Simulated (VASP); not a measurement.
Here is a VASP 6.6.1 calculation.

The input INCAR:

```
PREC = Accurate
ENCUT = 520
EDIFF = 1E-6
ISMEAR = 0
SIGMA = 0.02
LREAL = Auto
LASPH = T
NELM = 80
ALGO = Normal
ISIF = 2
LWAVE = F
LCHARG = F
GGA = PS
IBRION = 2
NSW = 60
EDIFFG = -0.03
KPAR = 2
NCORE = 2
```

File KPOINTS:

```
Automatic mesh
0
Gamma
  2 2 2
  0.5 0.5 0.5
```

File POSCAR:

```
ScAl17N18
1.0
    4.6706711409      2.6966132405     -4.9836450386
    0.0000000000     -5.3932264810     -4.9836450386
   -4.6706711409      2.6966132405     -4.9836450386
Sc Al N
1 17 18
Direct
    0.0558815908      0.3892149242      0.0558815908
    0.0558815908      0.0558815908      0.3892149242
    0.3892149242      0.3892149242      0.7225482575
    0.7225482575      0.3892149242      0.3892149242
    0.3892149242      0.0558815908      0.0558815908
    0.0558815908      0.7225482575      0.7225482575
    0.3892149242      0.7225482575      0.3892149242
    0.7225482575      0.0558815908      0.7225482575
    0.7225482575      0.7225482575      0.0558815908
    0.7781038131      0.1114371464      0.1114371464
    0.7781038131      0.7781038131      0.4447704797
    0.1114371464      0.1114371464      0.7781038131
    0.4447704797      0.1114371464      0.4447704797
    0.1114371464      0.7781038131      0.1114371464
    0.7781038131      0.4447704797      0.7781038131
    0.1114371464      0.4447704797      0.4447704797
    0.4447704797      0.7781038131      0.7781038131
    0.4447704797      0.4447704797      0.1114371464
    0.9285628536      0.2618961869      0.9285628536
    0.9285628536      0.9285628536      0.2618961869
    0.2618961869      0.2618961869      0.5952295203
    0.5952295203      0.2618961869      0.2618961869
    0.2618961869      0.9285628536      0.9285628536
    0.9285628536      0.5952295203      0.5952295203
    0.2618961869      0.5952295203      0.2618961869
    0.5952295203      0.9285628536      0.5952295203
    0.5952295203      0.5952295203      0.9285628536
    0.9841184092      0.3174517425      0.3174517425
    0.9841184092      0.9841184092      0.6507850758
    0.3174517425      0.3174517425      0.9841184092
    0.6507850758      0.3174517425      0.6507850758
    0.3174517425      0.9841184092      0.3174517425
    0.9841184092      0.6507850758      0.9841184092
    0.3174517425      0.6507850758      0.6507850758
    0.6507850758      0.9841184092      0.9841184092
    0.6507850758      0.6507850758      0.3174517425
```

Potentials or basis: VASP PAW PBE potentials, release 64 (Sc_sv, Al, N).

Launch:

```console
$ cat potpaw_PBE.64/Sc_sv/POTCAR potpaw_PBE.64/Al/POTCAR potpaw_PBE.64/N/POTCAR > POTCAR
$ mpirun -np 4 vasp_std > vasp.out
```

(1) What does it give for the energy gained by relaxing?

(2) Estimate the band gap on the k mesh.

Answers

(1) 27.6 meV/atom.

(2) 4.74 eV.

Timing: the PBEsol relaxation behind this (36 atoms in its input) took 6.6 min (wall time) on 4 MPI ranks of virtual AMD Turin. The host was shared with other jobs, which can slow a run.
